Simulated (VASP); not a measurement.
# V2I (P6/mmm) in VASP: notebook

V2I is run at these levels: r2SCAN; tasks: single point, relaxation of cell and atoms.

All numbers are computed with VASP 6.6.1; they aren't measurements. Logs are shortened: lines on timing, memory, paths and dates and some standing lists are left out, and cuts for length are marked.

### 1 The cell of the first run

Symmetry: P6/mmm, No. 191, hexagonal system. Conventional cell: a = 4.091 Å, b = 4.091 Å, c = 4.418 Å, α = 90.00°, β = 90.00°, γ = 120.00°. Within 3.1 Å of V (site symmetry -6m2) lie 3 V at 2.36 Å. Within 4.5 Å of I (site symmetry 6/mmm) lie 12 V at 3.23 Å and 8 I at 4.09 to 4.42 Å.

### 2 Single point, r2SCAN, collinear spin, ferromagnetic start

Input file POSCAR:

```
V2I
1.0
    4.0914215651      0.0000000000      0.0000000000
   -2.0457107826      3.5432750130      0.0000000000
    0.0000000000      0.0000000000      4.4176478693
V I
2 1
Direct
    0.3333333333      0.6666666667      0.5000000000
    0.6666666667      0.3333333333      0.5000000000
    0.0000000000      0.0000000000      0.0000000000
```

Input file INCAR.step1:

```
SYSTEM = V2I
PREC = Accurate
ENCUT = 520
ISMEAR = 0
SIGMA = 0.1
LREAL = .False.
LASPH = .True.
NELM = 150
ISPIN = 2
MAGMOM = 2 2 0
LMAXMIX = 4
NBANDS = 28
GGA = PE
ALGO = Normal
EDIFF = 1E-4
LWAVE = .True.
LCHARG = .False.
```

Input file INCAR.step2:

```
SYSTEM = V2I
PREC = Accurate
ENCUT = 520
EDIFF = 1E-6
ISMEAR = 0
SIGMA = 0.1
LREAL = .False.
LASPH = .True.
NELM = 150
ALGO = Normal
ISIF = 2
LWAVE = .False.
LCHARG = .True.
ISPIN = 2
MAGMOM = 2 2 0
LORBIT = 11
LMAXMIX = 4
METAGGA = R2SCAN
LMIXTAU = .True.
LELF = .True.
LVHAR = .True.
NBANDS = 28
ISTART = 1
```

Input file KPOINTS:

```
regular mesh
0
Gamma
  6 6 4
  0 0 0
```

Potentials or basis: VASP PAW PBE potentials, release 64 (V_sv, I).

Started as:

```console
$ cat potpaw_PBE.64/V_sv/POTCAR potpaw_PBE.64/I/POTCAR > POTCAR
$ cp INCAR.step1 INCAR
$ mpirun -np 1 vasp_std > vasp.out
$ cp INCAR.step2 INCAR
$ mpirun -np 1 vasp_std > vasp.out
```

OUTCAR:

```text
SYSTEM = V2I
   PREC = Accurate
   ENCUT = 520
   EDIFF = 1E-6
   ISMEAR = 0
   LREAL = .False.
   LASPH = .True.
   NELM = 150
   ISIF = 2
   ISPIN = 2
   LORBIT = 11
   METAGGA = R2SCAN
   ISTART = 1

 ion  position               nearest neighbor table
   1  0.333  0.667  0.500-   2 2.36   2 2.36   2 2.36   3 3.23   3 3.23   3 3.23   3 3.23   3 3.23
                             3 3.23
   2  0.667  0.333  0.500-   1 2.36   1 2.36   1 2.36   3 3.23   3 3.23   3 3.23   3 3.23   3 3.23
                             3 3.23
   3  0.000  0.000  0.000-   1 3.23   2 3.23   1 3.23   2 3.23   2 3.23   2 3.23   1 3.23   1 3.23
                             2 3.23   2 3.23   1 3.23   1 3.23

  LATTYP: Found a hexagonal cell.
 ALAT       =     4.0914215651
 C/A-ratio  =     1.0797342193

  Lattice vectors:

 A1 = (   4.0914215651,   0.0000000000,   0.0000000000)
 A2 = (  -2.0457107826,   3.5432750130,   0.0000000000)
 A3 = (   0.0000000000,   0.0000000000,   4.4176478693)

Analysis of symmetry for initial positions (statically):
=====================================================================
 Subroutine PRICEL returns:
 Original cell was already a primitive cell.

 Routine SETGRP: Setting up the symmetry group for a
 hexagonal supercell.

 Subroutine GETGRP returns: Found 24 space group operations
 (whereof 24 operations were pure point group operations)
 out of a pool of 24 trial point group operations.

The static configuration has the point symmetry D_6h.

Analysis of symmetry for dynamics (positions and initial velocities):
=====================================================================
 Subroutine PRICEL returns:
 Original cell was already a primitive cell.

 Routine SETGRP: Setting up the symmetry group for a
 hexagonal supercell.

 Subroutine GETGRP returns: Found 24 space group operations
 (whereof 24 operations were pure point group operations)
 out of a pool of 24 trial point group operations.

The dynamic configuration has the point symmetry D_6h.

Analysis of structural, dynamic, and magnetic symmetry:
=====================================================================
 Subroutine PRICEL returns:
 Original cell was already a primitive cell.

 Routine SETGRP: Setting up the symmetry group for a
 hexagonal supercell.

 Subroutine GETGRP returns: Found 24 space group operations
 (whereof 24 operations were pure point group operations)
 out of a pool of 24 trial point group operations.

The overall configuration has the point symmetry D_6h.

 Subroutine INISYM returns: Found 24 space group operations
 (whereof 24 operations are pure point group operations),
 and found     1 'primitive' translations

----------------------------------------------------------------------------------------

                                     Primitive cell

  volume of cell :      64.0428

  direct lattice vectors                    reciprocal lattice vectors
     4.091421565  0.000000000  0.000000000     0.244413826  0.141112388  0.000000000
    -2.045710783  3.543275013  0.000000000     0.000000000  0.282224777  0.000000000
     0.000000000  0.000000000  4.417647869     0.000000000  0.000000000  0.226364805

  length of vectors
     4.091421565  4.091421565  4.417647869     0.282224777  0.282224777  0.226364805

  position of ions in fractional coordinates (direct lattice)
     0.333333333  0.666666667  0.500000000
     0.666666667  0.333333333  0.500000000
     0.000000000  0.000000000  0.000000000

  ion indices of the primitive-cell ions
   primitive index   ion index
                 1           1
                 2           2
                 3           3

----------------------------------------------------------------------------------------

 KPOINTS: regular mesh

Automatic generation of k-mesh.
 Grid dimensions read from file:
 generate k-points for:    6    6    4

 Generating k-lattice:

  Cartesian coordinates                     Fractional coordinates (reciprocal lattice)
     0.040735638  0.023518731  0.000000000     0.166666667 -0.000000000  0.000000000
     0.000000000  0.047037463  0.000000000     0.000000000  0.166666667  0.000000000
     0.000000000  0.000000000  0.056591201     0.000000000  0.000000000  0.250000000

  Length of vectors
     0.047037463  0.047037463  0.056591201

  Shift w.r.t. Gamma in fractional coordinates (k-lattice)
     0.000000000  0.000000000  0.000000000

 Subroutine IBZKPT returns following result:
 ===========================================

 Found     21 irreducible k-points:

 Following reciprocal coordinates:
            Coordinates               Weight
  0.000000  0.000000  0.000000      1.000000
  0.166667 -0.000000  0.000000      6.000000
  0.333333 -0.000000  0.000000      6.000000
  0.500000 -0.000000  0.000000      3.000000
  0.166667  0.166667  0.000000      6.000000
  0.333333  0.166667  0.000000     12.000000
[... 13 lines left out ...]
  0.333333  0.166667  0.500000     12.000000
  0.333333  0.333333  0.500000      2.000000
   k-points           NKPTS =     21   k-points in BZ     NKDIM =     21   number of bands    NBANDS=     28
   number of dos      NEDOS =    301   number of ions     NIONS =      3
   total plane-waves  NPLWV =  32400
   dimension x,y,z NGX =    30 NGY =   30 NGZ =   36
   dimension x,y,z NGXF=    60 NGYF=   60 NGZF=   72
   ions per type =               2   1
   NGX,Y,Z   is equivalent  to a cutoff of  12.19, 12.19, 13.55 a.u.
   NGXF,Y,Z  is equivalent  to a cutoff of  24.38, 24.38, 27.10 a.u.
 SYSTEM =  V2I
   PREC   = accura    normal or accurate (medium, high low for compatibility)
   ISTART =      1    job   : 0-new  1-cont  2-samecut
   ICHARG =      0    charge: 1-file 2-atom 10-const
   ISPIN  =      2    spin polarized calculation?
   LNONCOLLINEAR =      F non collinear calculations
   LSORBIT =      F    spin-orbit coupling
   LASPH  =      T    aspherical Exc in radial PAW
   ENCUT  =  520.0 eV  38.22 Ry    6.18 a.u.   7.61  7.61  8.21*2*pi/ulx,y,z
   NELM   =    150;   NELMIN=  2; NELMDL=  0     # of ELM steps
   EDIFF  = 0.1E-05   stopping-criterion for ELM
   LREAL  =      F    real-space projection
   EDIFFG = 0.1E-04   stopping-criterion for IOM
   NSW    =      0    number of steps for IOM
   IBRION =     -1    ionic relax: 0-MD 1-quasi-New 2-CG
   NFREE  =      0    steps in history (QN), initial steepest desc. (CG)
   ISIF   =      2    stress and relaxation
   ISYM   =      2    0-nonsym 1-usesym 2-fastsym
   POTIM  = 0.5000    time-step for ionic-motion
   TEBEG  =    0.0;   TEEND  =   0.0 temperature during run
   PSTRESS=    0.0 pullay stress
   NELECT =      33.0000    total number of electrons
   NUPDOWN=      -1.0000    fix difference up-down
   EMIN   =  10.00;   EMAX   =-10.00  energy-range for DOS
   EFERMI =   0.00;   METHOD = LEGACY
   ISMEAR =     0;   SIGMA  =   0.10  broadening in eV -4-tet -1-fermi 0-gaus
   EFERMI_NEDOS =   21; number of points for ismear=-14 and -15
   IALGO  =     38    algorithm
   IMIX   =      4    mixing-type and parameters
     AMIX     =   0.40;   BMIX     =  1.00
     AMIX_MAG =   1.60;   BMIX_MAG =  1.00
  volume/ion in A,a.u.               =      21.35       144.06
  Fermi-wavevector in a.u.,A,eV,Ry     =   1.312470  2.480209 23.437093  1.722578
  Thomas-Fermi vector in A             =   2.442860
   LORBIT       =     11    0 simple, 1 ext, 2 COOP (PROOUT), +10 PAW based schemes
   METAGGA = R2SCAN    functional components
   LHFCALC =     F    Hartree Fock is set to
   AEXX    =    0.0000 exact exchange contribution
   IVDW    =     0    specifies the selected vdW correction
   LEPSILON=     F    determine dielectric tensor
   LRPA    =     F    only Hartree local field effects (RPA)
 spin polarized calculation
 Gauss-broadening in eV      SIGMA  =   0.10
  energy-cutoff  :      520.00
  volume of cell :       64.04
 maximum number of plane-waves:      1744
   NGX = 15   NGY = 15   NGZ = 17

 number of electron      32.9999998 magnetization       0.0000411

 Free energy of the ion-electron system (eV)
  ---------------------------------------------------
  ext. energy  EPLUGINS =         0.00000000
  ---------------------------------------------------
  free energy    TOTEN  =       -49.03029041 eV

  energy without entropy =      -49.01674259  energy(sigma->0) =      -49.02351650

 E-fermi :   8.2228     XC(G=0): -11.2892

 val. band max:        8.1719244296   @ k =   0.1667  -0.0000   0.2500
 cond. band min:       8.3544734366   @ k =   0.3333   0.1667   0.2500
 fundamental gap:      0.1825490070
 Fermi energy:         8.2228326464

 spin component 1

 k-point     1 :       0.0000    0.0000    0.0000
  band No.  band energies     occupation
      1     -58.0532      1.00000
      2     -57.6854      1.00000
      3     -31.0707      1.00000
      4     -31.0328      1.00000
      5     -31.0327      1.00000
      6     -30.8043      1.00000
[... 20 lines left out ...]
     27      15.8209      0.00000
[... 597 lines left out ...]
      5     -30.9393      1.00000
      6     -30.5623      1.00000
[... 20 lines left out ...]
     27      15.4678      0.00000
     28      18.0051      0.00000
 Fermi energy:         8.2228326464

 spin component 2

 k-point     1 :       0.0000    0.0000    0.0000
  band No.  band energies     occupation
      1     -58.0532      1.00000
      2     -57.6854      1.00000
      3     -31.0707      1.00000
      4     -31.0328      1.00000
      5     -31.0327      1.00000
      6     -30.8042      1.00000
[... 20 lines left out ...]
     27      15.8209      0.00000
[... 598 lines left out ...]
      6     -30.5622      1.00000
[... 20 lines left out ...]
     27      15.4678      0.00000
     28      18.0051      0.00000

------------------------ aborting loop because EDIFF is reached ----------------------------------------

  FORCE on cell =-STRESS in cart. coord.  units (eV):
  Direction    XX          YY          ZZ          XY          YZ          ZX
  --------------------------------------------------------------------------------------
  -------------------------------------------------------------------------------------
  Total       -2.2998069     -2.2998069     -2.6452886      0.0000000     -0.0000000      0.0000000
  in kB      -57.5349532    -57.5349532    -66.1779712      0.0000000     -0.0000000      0.0000000
  external PRESSURE =     -60.4159592 kB  Pullay stress =       0.0000000 kB

 VOLUME and BASIS-vectors are now :
 -----------------------------------------------------------------------------
  energy-cutoff  :      520.00
  volume of cell :       64.04
      direct lattice vectors                 reciprocal lattice vectors
     4.091421565  0.000000000  0.000000000     0.244413826  0.141112388  0.000000000
    -2.045710783  3.543275013  0.000000000     0.000000000  0.282224777  0.000000000
     0.000000000  0.000000000  4.417647869     0.000000000  0.000000000  0.226364805

 POSITION                                       TOTAL-FORCE (eV/Angst)
 -----------------------------------------------------------------------------------
     -0.00000      2.36218      2.20882         0.000000      0.000000     -0.000000
      2.04571      1.18109      2.20882        -0.000000      0.000000      0.000000
      0.00000      0.00000      0.00000        -0.000000      0.000000      0.000000
 -----------------------------------------------------------------------------------
    total drift:                                0.000000      0.000000      0.000000

  FREE ENERGIE OF THE ION-ELECTRON SYSTEM (eV)
  ---------------------------------------------------
  free  energy   TOTEN  =       -49.0302904068 eV

  energy  without entropy=      -49.0167425937  energy(sigma->0) =      -49.02351650

 total charge

# of ion       s       p       d       tot
------------------------------------------
    1        2.298   6.084   3.312  11.694
    2        2.298   6.084   3.312  11.694
    3        1.530   2.626   0.093   4.249
--------------------------------------------------
tot          6.126  14.793   6.717  27.637

 magnetization (x)

# of ion       s       p       d       tot
------------------------------------------
    1        0.000   0.000   0.000   0.000
    2        0.000   0.000   0.000   0.000
    3        0.000  -0.000   0.000  -0.000
--------------------------------------------------
tot          0.000   0.000   0.000   0.000
```

Run time: 3.5 min. Hardware: 1 thread of Oxide Virtual Turin-like, shared host; peak memory 0.21 GiB.

Results:

```
Free energy                                           : -49.0303 eV
Pressure                                              : -6.0 GPa
Net moment                                            : 0.00 μB per cell
Valence electrons inside the program's atomic spheres : V 11.69; I 4.25
```

Stress tensor (GPa, compression positive):
```
-5.75  0.00  0.00
 0.00 -5.75  0.00
 0.00  0.00 -6.62
```

Caveat: the cell stands under tension; the PAW data sets were made with another functional, which shifts forces and pressure a little; spin-orbit coupling is left out, which moves the levels of the heavy elements.

### 3 Relaxation of cell and atoms, r2SCAN

POSCAR is that of step 2.

Input file INCAR.step1:

```
SYSTEM = V2I
ALGO = Normal
EDIFF = 1E-4
ENCUT = 600
GGA = PE
ISMEAR = 0
LASPH = .True.
LCHARG = .False.
LREAL = .False.
LWAVE = .True.
NELM = 100
PREC = Accurate
SIGMA = 0.1
```

Input file INCAR.step2:

```
SYSTEM = V2I
ALGO = Normal
EDIFF = 1E-6
EDIFFG = -0.04
ENCUT = 600
IBRION = 2
ISIF = 3
ISMEAR = 0
ISTART = 1
LASPH = .True.
LCHARG = .False.
LMIXTAU = .True.
LREAL = .False.
LWAVE = .False.
METAGGA = R2SCAN
NELM = 100
NSW = 90
PREC = Accurate
SIGMA = 0.1
```

Input file KPOINTS:

```
k-points
0
Gamma
  6 6 4
  0 0 0
```

Potentials or basis: VASP PAW PBE potentials, release 64 (V_sv, I).

Started as:

```console
$ cat potpaw_PBE.64/V_sv/POTCAR potpaw_PBE.64/I/POTCAR > POTCAR
$ cp INCAR.step1 INCAR
$ mpirun -np 1 vasp_std > vasp.out
$ cp INCAR.step2 INCAR
$ mpirun -np 1 vasp_std > vasp.out
```

Run time: 30 min. Hardware: 1 thread of Oxide Virtual Turin-like, shared host; peak memory 0.22 GiB.

It converged, with:

```yaml
Free_energy: -49.3656 eV
Relaxed_volume: 17.56 Å³/atom
Relaxed_cell: a = 4.224 Å, b = 4.224 Å, c = 3.410 Å, α = 90.00°, β = 90.00°, γ = 120.00°
Space_group_after_relaxing_to_0.1_Å: P6/mmm (No. 191)
Energy_gained_by_relaxing: 111.4 meV/atom
Ionic_steps: 14
Pressure_after_relaxing: 0.1 GPa
Band_gap_on_the_k_mesh: zero (an odd number of electrons rules out a gap without spin polarisation)
```

The path:
```
step  energy change (eV)  largest force (eV/Å)  pressure (GPa)  volume (Å³)
   1              0.0000                0.0000           -6.07        64.04
   2             -0.1355                0.0000            1.05        56.83
   3             -0.1373                0.0000            0.17        57.50
   4             -0.1652                0.0000            0.40        56.91
   5             -0.2085                0.0000            0.78        55.62
   6             -0.2875                0.0000            2.14        52.72
   7              0.3996                0.0000           21.05        45.52
   8             -0.3017                0.0000            2.48        52.17
   9             -0.2288                0.0000            7.88        49.04
  10             -0.3149                0.0000            3.58        51.08
  11             -0.3287                0.0000            0.77        52.13
  12             -0.3294                0.0000            1.18        51.94
  13             -0.3329                0.0000            0.60        52.30
  14             -0.3342                0.0000            0.06        52.69
```

Final structure:
```
V I
1.0
     4.22387    0.00000    0.00000
    -2.11194    3.65798    0.00000
     0.00000    0.00000    3.40992
V I
2 1
Direct
  0.33333 0.66667 0.50000
  0.66667 0.33333 0.50000
  0.00000 0.00000 0.00000
```

Levels at points of the mesh, in eV from the Fermi level:
```
           k point  band 12  band 13  band 14  band 15  band 16  band 17  band 18  band 19  band 20
(0.00, 0.00, 0.00)    -3.34    -2.54    -0.90    -0.43    -0.43    -0.20    -0.20     0.23     2.12
(0.50, 0.00, 0.00)    -3.90    -2.68    -1.11    -1.08    -0.71    -0.65     1.07     2.10     2.21
(0.00, 0.00, 0.50)    -4.87    -1.85    -1.85    -1.08    -1.08     0.13     0.13     0.40     1.42
(0.50, 0.00, 0.50)    -6.16    -2.37    -1.36    -1.14    -0.49     1.57     1.74     1.84     1.90
```

Caveat: the volume moved by over 15 % at a fixed basis, so the end points are rough; the PAW data sets were made with another functional, which shifts forces and pressure a little; spin-orbit coupling is left out, which moves the levels of the heavy elements; an odd number of electrons without spin polarisation forces a metal; a magnetic or distorted state may lie lower; the run has no spin polarisation.

### 4 Relaxation of cell and atoms, r2SCAN

This run uses another cell than the first one, of 17.52 Å³/atom.

Input file POSCAR:

```
V2I
1.0
    4.2161642383      0.0000000000      0.0000000000
   -2.1080821192      3.6513053369      0.0000000000
    0.0000000000      0.0000000000      3.4140655976
V I
2 1
Direct
    0.3333333333      0.6666666667      0.5000000000
    0.6666666667      0.3333333333      0.5000000000
    0.0000000000      0.0000000000      0.0000000000
```

Input file INCAR.step1:

```
ALGO = Normal
EDIFF = 1E-4
ENCUT = 600
GGA = PE
ISMEAR = 0
LASPH = T
LCHARG = F
LREAL = F
LWAVE = T
NELM = 60
PREC = Accurate
SIGMA = 0.1
```

Input file INCAR.step2:

```
ALGO = Normal
EDIFF = 1E-7
EDIFFG = -0.04
ENCUT = 600
IBRION = 2
ISIF = 3
ISMEAR = 0
ISTART = 1
LASPH = T
LCHARG = F
LMIXTAU = T
LREAL = F
LWAVE = F
METAGGA = R2SCAN
NELM = 60
NSW = 90
PREC = Accurate
SIGMA = 0.1
```

Input file KPOINTS:

```
k-points
0
Gamma
  6 6 6
```

Started as:

```console
$ cat potpaw_PBE.64/V_sv/POTCAR potpaw_PBE.64/I/POTCAR > POTCAR
$ cp INCAR.step1 INCAR
$ mpirun -np 1 vasp_std > vasp.out
$ cp INCAR.step2 INCAR
$ mpirun -np 1 vasp_std > vasp.out
```

It took 4.9 min on 1 thread of Oxide Virtual Turin-like, shared host; peak memory 0.19 GiB.

Results (log left out):

| Property | Result |
| --- | --- |
| Free energy | -49.3977 eV |
| Relaxed volume | 17.45 Å³/atom |
| Relaxed cell | a = 4.207 Å, b = 4.207 Å, c = 3.415 Å, α = 90.00°, β = 90.00°, γ = 120.00° |
| Space group after relaxing (to 0.1 Å) | P6/mmm (No. 191) |
| Energy gained by relaxing | 0.1 meV/atom |
| Ionic steps | 2 |
| Pressure after relaxing | 0.2 GPa |
| Band gap on the k mesh | zero (an odd number of electrons rules out a gap without spin polarisation) |

Stress tensor (GPa, compression positive):
```
0.12 0.00 0.00
0.00 0.12 0.00
0.00 0.00 0.31
```

The path:
```
step  energy change (eV)  largest force (eV/Å)  pressure (GPa)  volume (Å³)
   1              0.0000                0.0000           -0.24        52.56
   2             -0.0002                0.0000            0.18        52.36
```

Final structure:
```xyz
3
Lattice="4.2075 0.0000 0.0000 -2.1037 3.6438 0.0000 0.0000 0.0000 3.4154" Properties=species:S:1:pos:R:3 pbc="T T T"
V     0.0000    2.4292    1.7077
V     2.1037    1.2146    1.7077
I     0.0000    0.0000    0.0000
```

Levels at points of the mesh, in eV from the Fermi level:
```csv
k point,band 12,band 13,band 14,band 15,band 16,band 17,band 18,band 19,band 20
"(0.00, 0.00, 0.00)",-3.33,-2.51,-0.79,-0.37,-0.37,-0.18,-0.18,0.32,1.66
"(0.50, 0.00, 0.00)",-3.90,-2.64,-1.08,-1.03,-0.71,-0.60,1.10,1.96,2.18
"(0.00, 0.00, 0.50)",-4.82,-1.82,-1.82,-1.05,-1.05,0.18,0.18,0.45,1.52
"(0.50, 0.00, 0.50)",-6.13,-2.31,-1.32,-1.12,-0.43,1.63,1.81,1.91,1.92
```

Caveat: the PAW data sets were made with another functional, which shifts forces and pressure a little; spin-orbit coupling is left out, which moves the levels of the heavy elements; an odd number of electrons without spin polarisation forces a metal; a magnetic or distorted state may lie lower; the run has no spin polarisation.

[end of part 1 of 2]
